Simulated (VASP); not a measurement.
Set up this calculation in VASP 6.6.1, as the native input.

```
Task                               : single point
Functional                         : HSE06
Potentials or basis                : VASP PAW PBE potentials, release 64 (Ca_sv, Se)
Cutoff                             : 520 eV
k mesh                             : 4 × 4 × 4
Occupations                        : gaussian, width 0.01 eV
Spin                               : non-collinear spin, zero start, spin-orbit coupling
Starting moments                   : [[0.0, 0.0, 0.0], [0.0, 0.0, 0.0]] μB
Dipole correction                  : no
Grid for exact exchange (PRECFOCK) : Normal
Further INCAR settings             : ALGO = Normal; EDIFF = 1e-06; NBANDS = 28
Share of exact exchange            : 0.25
Screening parameter                : 0.2079 1/Å
```

Crystal: CaSe.

```
CELL_PARAMETERS angstrom
0.00000 3.27956 3.27956
3.27956 0.00000 3.27956
3.27956 3.27956 0.00000
ATOMIC_POSITIONS crystal
Ca 0.00000 0.00000 0.00000
Se 0.25000 0.25000 0.25000
```

These files were run (other wordings do the same):

POSCAR

```
CaSe
1.0
    0.0000000000      3.2795613671      3.2795613671
    3.2795613671      0.0000000000      3.2795613671
    3.2795613671      3.2795613671      0.0000000000
Ca Se
1 1
Direct
    0.0000000000      0.0000000000      0.0000000000
    0.2500000000      0.2500000000      0.2500000000
```

INCAR.step1

```
PREC = Accurate ; ENCUT = 520
EDIFF = 1E-5 ; ISMEAR = 0
SIGMA = 0.01 ; LREAL = False
LASPH = True ; NELM = 150
ALGO = Normal ; ISIF = 2
LWAVE = True ; MAGMOM = 0 0 0 0 0 0
LORBIT = 11 ; LSORBIT = True
GGA_COMPAT = False ; LORBMOM = True
NBANDS = 28 ; GGA = PE
```

INCAR.step2

```
PREC = Accurate ; ENCUT = 520
EDIFF = 1E-6 ; ISMEAR = 0
SIGMA = 0.01 ; LREAL = False
LASPH = True ; NELM = 150
ALGO = Normal ; ISIF = 2
LWAVE = False ; LCHARG = True
MAGMOM = 0 0 0 0 0 0 ; LORBIT = 11
LSORBIT = True ; GGA_COMPAT = False
LORBMOM = True ; GGA = PE
LHFCALC = True ; HFSCREEN = 0.2079
PRECFOCK = Normal ; LVHAR = True
NBANDS = 28 ; ISTART = 1
```

KPOINTS

```
regular mesh
0
Gamma
  4 4 4
```

Potentials or basis: VASP PAW PBE potentials, release 64 (Ca_sv, Se).

Launch:

```sh
$ cat potpaw_PBE.64/Ca_sv/POTCAR potpaw_PBE.64/Se/POTCAR > POTCAR
$ cp INCAR.step1 INCAR
$ mpirun -np 1 vasp_ncl > vasp.out
$ cp INCAR.step2 INCAR
$ mpirun -np 1 vasp_ncl > vasp.out
```

It gave:

- Pressure: 0.3 GPa
- Net moment: 0.00 μB per cell
- Valence electrons inside the program's atomic spheres: Ca 8.09; Se 3.99

Caveat: the k points lie up to 0.41 Å⁻¹ apart; the structure was generated, so it needn't be the stable form of CaSe; the PAW data sets were made with another functional, which shifts forces and pressure a little.

Wall time 59 min on 1 thread of Intel(R) Xeon(R) Platinum 8259CL CPU @ 2.50GHz (Skylake/Cascade Lake), on a shared host, peak memory 0.52 GiB.
